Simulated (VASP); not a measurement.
# Sr2LuHO6 (Fm-3m) in VASP: single point with revPBE

Aim: the single point of Sr2LuHO6 with revPBE.

All numbers are computed with VASP 6.6.1; they aren't measurements. Logs are shortened: lines on timing, memory, paths and dates and some standing lists are left out, and cuts for length are marked.

## (1) The cell of the first run

Symmetry: Fm-3m, No. 225, cubic system. The conventional cell has a = 8.132 Å, b = 8.132 Å, c = 8.132 Å, α = 90.00°, β = 90.00°, γ = 90.00°. O (site symmetry 4mm) has 1 H at 2.03 Å and 1 Lu at 2.03 Å within 2.7 Å. Within 3.8 Å of Sr (site symmetry -43m) lie 12 O at 2.88 Å and 4 H at 3.52 Å and 4 Lu at 3.52 Å. Within 2.7 Å of H (site symmetry m-3m) lie 6 O at 2.03 Å. Lu (site symmetry m-3m) has 6 O at 2.03 Å within 2.7 Å.

## (2) Single point, revPBE

Input file POSCAR:

```
Sr2LuHO6
1.0
    0.0000000000      4.0660610000      4.0660610000
    4.0660610000      0.0000000000      4.0660610000
    4.0660610000      4.0660610000      0.0000000000
O Sr H Lu
6 2 1 1
Direct
    0.7500000000      0.2500000000      0.2500000000
    0.2500000000      0.7500000000      0.2500000000
    0.2500000000      0.7500000000      0.7500000000
    0.7500000000      0.2500000000      0.7500000000
    0.2500000000      0.2500000000      0.7500000000
    0.7500000000      0.7500000000      0.2500000000
    0.2500000000      0.2500000000      0.2500000000
    0.7500000000      0.7500000000      0.7500000000
    0.0000000000      0.0000000000      0.0000000000
    0.5000000000      0.5000000000      0.5000000000
```

Input file INCAR.step1:

```
SYSTEM = Sr2LuHO6
PREC = Accurate ; ENCUT = 520
EDIFF = 1E-6 ; ISMEAR = -1
SIGMA = 0.1 ; LREAL = .FALSE.
LASPH = .TRUE. ; NELM = 120
ALGO = Normal ; ISIF = 2
LWAVE = .FALSE. ; LCHARG = .TRUE.
GGA = RE ; NBANDS = 52
GGA_COMPAT = .FALSE. ; NEDOS = 2001
LORBIT = 11
```

Input file KPOINTS.step1:

```
Automatic mesh
0
G
  7 7 7
  0 0 0
```

Input file INCAR.step2:

```
SYSTEM = Sr2LuHO6
PREC = Accurate ; ENCUT = 520
EDIFF = 1E-6 ; ISMEAR = -5
SIGMA = 0.1 ; LREAL = .FALSE.
LASPH = .TRUE. ; NELM = 120
ALGO = Normal ; ISIF = 2
LWAVE = .FALSE. ; LCHARG = .FALSE.
GGA = RE ; LORBIT = 11
NBANDS = 52 ; NEDOS = 1001
ICHARG = 11 ; GGA_COMPAT = .FALSE.
```

Input file KPOINTS.step2:

```
Automatic mesh
0
G
  11 11 11
  0 0 0
```

Potentials or basis: VASP PAW PBE potentials, release 64 (O, Sr_sv, H, Lu).

Started as:

```console
$ cat potpaw_PBE.64/O/POTCAR potpaw_PBE.64/Sr_sv/POTCAR potpaw_PBE.64/H/POTCAR potpaw_PBE.64/Lu/POTCAR > POTCAR
$ cp INCAR.step1 INCAR
$ cp KPOINTS.step1 KPOINTS
$ mpirun -np 1 vasp_std > vasp.out
$ cp INCAR.step2 INCAR
$ cp KPOINTS.step2 KPOINTS
$ mpirun -np 1 vasp_std > vasp.out
```

OUTCAR:

```text
SYSTEM = Sr2LuHO6
   PREC = Accurate
   ENCUT = 520
   EDIFF = 1E-6
   ISMEAR = -5
   LREAL = .FALSE.
   LASPH = .TRUE.
   NELM = 120
   ISIF = 2
   GGA = RE
   LORBIT = 11
   ICHARG = 11

 ion  position               nearest neighbor table
   1  0.750  0.250  0.250-  10 2.03   7 2.88   8 2.88   8 2.88   7 2.88
   2  0.250  0.750  0.250-  10 2.03   7 2.88   8 2.88   7 2.88   8 2.88
   3  0.250  0.750  0.750-  10 2.03   8 2.88   7 2.88   7 2.88   8 2.88
   4  0.750  0.250  0.750-  10 2.03   8 2.88   7 2.88   8 2.88   7 2.88
   5  0.250  0.250  0.750-  10 2.03   7 2.88   7 2.88   8 2.88   8 2.88
   6  0.750  0.750  0.250-  10 2.03   8 2.88   8 2.88   7 2.88   7 2.88
   7  0.250  0.250  0.250-   1 2.88   2 2.88   5 2.88   3 2.88   4 2.88   5 2.88   2 2.88   3 2.88
                             6 2.88   1 2.88   4 2.88   6 2.88  10 3.52  10 3.52  10 3.52  10 3.52
   8  0.750  0.750  0.750-   3 2.88   4 2.88   6 2.88   1 2.88   2 2.88   6 2.88   1 2.88   4 2.88
                             5 2.88   2 2.88   3 2.88   5 2.88  10 3.52  10 3.52  10 3.52  10 3.52
   9  0.000  0.000  0.000-
  10  0.500  0.500  0.500-   1 2.03   2 2.03   3 2.03   4 2.03   5 2.03   6 2.03   7 3.52   7 3.52
                             7 3.52   8 3.52   8 3.52   8 3.52   8 3.52   7 3.52

  LATTYP: Found a face centered cubic cell.
 ALAT       =     8.1321220000

  Lattice vectors:

 A1 = (   0.0000000000,   4.0660610000,   4.0660610000)
 A2 = (   4.0660610000,   0.0000000000,   4.0660610000)
 A3 = (   4.0660610000,   4.0660610000,   0.0000000000)

Analysis of symmetry for initial positions (statically):
=====================================================================
 Subroutine PRICEL returns:
 Original cell was already a primitive cell.

 Routine SETGRP: Setting up the symmetry group for a
 face centered cubic supercell.

 Subroutine GETGRP returns: Found 48 space group operations
 (whereof 48 operations were pure point group operations)
 out of a pool of 48 trial point group operations.

The static configuration has the point symmetry O_h .

Analysis of symmetry for dynamics (positions and initial velocities):
=====================================================================
 Subroutine PRICEL returns:
 Original cell was already a primitive cell.

 Routine SETGRP: Setting up the symmetry group for a
 face centered cubic supercell.

 Subroutine GETGRP returns: Found 48 space group operations
 (whereof 48 operations were pure point group operations)
 out of a pool of 48 trial point group operations.

The dynamic configuration has the point symmetry O_h .

 Subroutine INISYM returns: Found 48 space group operations
 (whereof 48 operations are pure point group operations),
 and found     1 'primitive' translations

----------------------------------------------------------------------------------------

                                     Primitive cell

  volume of cell :     134.4472

  direct lattice vectors                    reciprocal lattice vectors
     0.000000000  4.066061000  4.066061000    -0.122969134  0.122969134  0.122969134
     4.066061000  0.000000000  4.066061000     0.122969134 -0.122969134  0.122969134
     4.066061000  4.066061000  0.000000000     0.122969134  0.122969134 -0.122969134

  length of vectors
     5.750278612  5.750278612  5.750278612     0.212988788  0.212988788  0.212988788

  position of ions in fractional coordinates (direct lattice)
     0.750000000  0.250000000  0.250000000
     0.250000000  0.750000000  0.250000000
     0.250000000  0.750000000  0.750000000
     0.750000000  0.250000000  0.750000000
     0.250000000  0.250000000  0.750000000
     0.750000000  0.750000000  0.250000000
     0.250000000  0.250000000  0.250000000
     0.750000000  0.750000000  0.750000000
     0.000000000  0.000000000  0.000000000
     0.500000000  0.500000000  0.500000000

  ion indices of the primitive-cell ions
   primitive index   ion index
                 1           1
                 2           2
                 3           3
                 4           4
[... 26 lines left out ...]
     0.000000000  0.000000000  0.000000000

 TETIRR: Found    201 inequivalent tetrahedra from     7986

 Subroutine IBZKPT returns following result:
 ===========================================

 Found     56 irreducible k-points:

 Following reciprocal coordinates:
            Coordinates               Weight
  0.000000  0.000000  0.000000      1.000000
  0.090909  0.000000  0.000000      8.000000
  0.181818  0.000000  0.000000      8.000000
  0.272727  0.000000  0.000000      8.000000
  0.363636  0.000000  0.000000      8.000000
  0.454545  0.000000  0.000000      8.000000
[... 16 lines left out ...]
 -0.272727  0.181818  0.000000     24.000000
 -0.181818  0.181818  0.000000     12.000000
 [... further k-points ...]
   k-points           NKPTS =     56   k-points in BZ     NKDIM =     56   number of bands    NBANDS=     52
   number of dos      NEDOS =   1001   number of ions     NIONS =     10
   total plane-waves  NPLWV = 110592
   dimension x,y,z NGX =    48 NGY =   48 NGZ =   48
   dimension x,y,z NGXF=    96 NGYF=   96 NGZF=   96
   ions per type =               6   2   1   1
   NGX,Y,Z   is equivalent  to a cutoff of  13.88, 13.88, 13.88 a.u.
   NGXF,Y,Z  is equivalent  to a cutoff of  27.75, 27.75, 27.75 a.u.
 SYSTEM =  Sr2LuHO6
   PREC   = accura    normal or accurate (medium, high low for compatibility)
   ISTART =      0    job   : 0-new  1-cont  2-samecut
   ICHARG =     11    charge: 1-file 2-atom 10-const
   ISPIN  =      1    spin polarized calculation?
   LNONCOLLINEAR =      F non collinear calculations
   LSORBIT =      F    spin-orbit coupling
   LASPH  =      T    aspherical Exc in radial PAW
   ENCUT  =  520.0 eV  38.22 Ry    6.18 a.u.  10.69 10.69 10.69*2*pi/ulx,y,z
   NELM   =    120;   NELMIN=  2; NELMDL=  0     # of ELM steps
   EDIFF  = 0.1E-05   stopping-criterion for ELM
   LREAL  =      F    real-space projection
   EDIFFG = 0.1E-04   stopping-criterion for IOM
   NSW    =      0    number of steps for IOM
   IBRION =     -1    ionic relax: 0-MD 1-quasi-New 2-CG
   NFREE  =      0    steps in history (QN), initial steepest desc. (CG)
   ISIF   =      2    stress and relaxation
   ISYM   =      2    0-nonsym 1-usesym 2-fastsym
   POTIM  = 0.5000    time-step for ionic-motion
   TEBEG  =    0.0;   TEEND  =   0.0 temperature during run
   PSTRESS=    0.0 pullay stress
   NELECT =      82.0000    total number of electrons
   NUPDOWN=      -1.0000    fix difference up-down
   EMIN   =  10.00;   EMAX   =-10.00  energy-range for DOS
   EFERMI =   0.00;   METHOD = LEGACY
   ISMEAR =    -5;   SIGMA  =   0.10  broadening in eV -4-tet -1-fermi 0-gaus
   EFERMI_NEDOS =   21; number of points for ismear=-14 and -15
   IALGO  =     38    algorithm
   IMIX   =      4    mixing-type and parameters
     AMIX     =   0.40;   BMIX     =  1.00
     AMIX_MAG =   1.60;   BMIX_MAG =  1.00
  volume/ion in A,a.u.               =      13.44        90.73
  Fermi-wavevector in a.u.,A,eV,Ry     =   1.388339  2.623581 26.225032  1.927486
  Thomas-Fermi vector in A             =   2.512475
   LORBIT       =     11    0 simple, 1 ext, 2 COOP (PROOUT), +10 PAW based schemes
   GGA     = RE    functional components
   LHFCALC =     F    Hartree Fock is set to
   AEXX    =    0.0000 exact exchange contribution
   IVDW    =     0    specifies the selected vdW correction
   LEPSILON=     F    determine dielectric tensor
   LRPA    =     F    only Hartree local field effects (RPA)
 non-spin polarized calculation
 Fermi weights with tetrahedron method with Bloechl corrections
  energy-cutoff  :      520.00
  volume of cell :      134.45
 maximum number of plane-waves:      3695
 NGX is ok and might be reduce to    48

 number of electron      81.9999984 magnetization

 Free energy of the ion-electron system (eV)
  ---------------------------------------------------
  ext. energy  EPLUGINS =         0.00000000
  ---------------------------------------------------
  free energy    TOTEN  =       -51.60801926 eV

  energy without entropy =      -51.60801926  energy(sigma->0) =      -51.60801926

 E-fermi :   0.8491     XC(G=0): -10.1609

 val. band max:        0.8583395233   @ k =   0.4545   0.2727   0.0000
 cond. band min:       0.8207028392   @ k =  -0.3636   0.4545   0.1818
 fundamental gap:     -0.0376366841
 Fermi energy:         0.8490619438

 k-point     1 :       0.0000    0.0000    0.0000
  band No.  band energies     occupation
      1     -52.3889      2.00000
      2     -32.0075      2.00000
      3     -31.9759      2.00000
      4     -23.5292      2.00000
      5     -23.5292      2.00000
      6     -23.5292      2.00000
[... 1309 lines left out ...]
     51       8.7237      0.00000
     52       8.8370      0.00000

 [... further k-points ...]

------------------------ aborting loop because EDIFF is reached ----------------------------------------

  FORCE on cell =-STRESS in cart. coord.  units (eV):
  Direction    XX          YY          ZZ          XY          YZ          ZX
  --------------------------------------------------------------------------------------
  -------------------------------------------------------------------------------------
  Total      -10.0322180    -10.0322180    -10.0322180     -0.0000000      0.0000000      0.0000000
  in kB     -119.5517337   -119.5517337   -119.5517337     -0.0000000      0.0000000      0.0000000
  external PRESSURE =    -119.5517337 kB  Pullay stress =       0.0000000 kB

 VOLUME and BASIS-vectors are now :
 -----------------------------------------------------------------------------
  energy-cutoff  :      520.00
  volume of cell :      134.45
      direct lattice vectors                 reciprocal lattice vectors
     0.000000000  4.066061000  4.066061000    -0.122969134  0.122969134  0.122969134
     4.066061000  0.000000000  4.066061000     0.122969134 -0.122969134  0.122969134
     4.066061000  4.066061000  0.000000000     0.122969134  0.122969134 -0.122969134

 POSITION                                       TOTAL-FORCE (eV/Angst)
 -----------------------------------------------------------------------------------
      2.03303      4.06606      4.06606        -1.613490      0.000000     -0.000000
      4.06606      2.03303      4.06606         0.000000     -1.613490     -0.000000
      6.09909      4.06606      4.06606         1.613490      0.000000     -0.000000
      4.06606      6.09909      4.06606         0.000000      1.613490     -0.000000
      4.06606      4.06606      2.03303         0.000000      0.000000     -1.613490
      4.06606      4.06606      6.09909         0.000000      0.000000      1.613490
      2.03303      2.03303      2.03303        -0.000000      0.000000     -0.000000
      6.09909      6.09909      6.09909        -0.000000      0.000000     -0.000000
      0.00000      0.00000      0.00000         0.000000      0.000000      0.000000
      4.06606      4.06606      4.06606         0.000000      0.000000     -0.000000
 -----------------------------------------------------------------------------------
    total drift:                               -0.000000     -0.000000     -0.000000

  FREE ENERGIE OF THE ION-ELECTRON SYSTEM (eV)
  ---------------------------------------------------
  free  energy   TOTEN  =       -51.6080192576 eV

  energy  without entropy=      -51.6080192576  energy(sigma->0) =      -51.60801926

 total charge

# of ion       s       p       d       f       tot
--------------------------------------------------
    1        1.592   3.300   0.000   0.000   4.892
    2        1.592   3.300   0.000   0.000   4.892
    3        1.592   3.300   0.000   0.000   4.892
    4        1.592   3.300   0.000   0.000   4.892
    5        1.592   3.300   0.000   0.000   4.892
    6        1.592   3.300   0.000   0.000   4.892
    7        1.994   5.801   0.148   0.000   7.943
    8        1.994   5.801   0.148   0.000   7.943
    9        0.236   0.009   0.000   0.000   0.245
   10        2.333   6.227   1.555  14.141  24.257
--------------------------------------------------
tot         16.112  37.637   1.852  14.141  69.742
```

It took 25 min on 1 thread of Intel Xeon 8259CL, shared host; peak memory 0.57 GiB.

Results:

```yaml
Valence_electrons_inside_the_program's_atomic_spheres: O 4.89; Sr 7.94; H 0.24; Lu 24.26
```

Caveat: the PAW data sets were made with another functional, which shifts forces and pressure a little; spin-orbit coupling is left out, which moves the levels of the heavy elements.
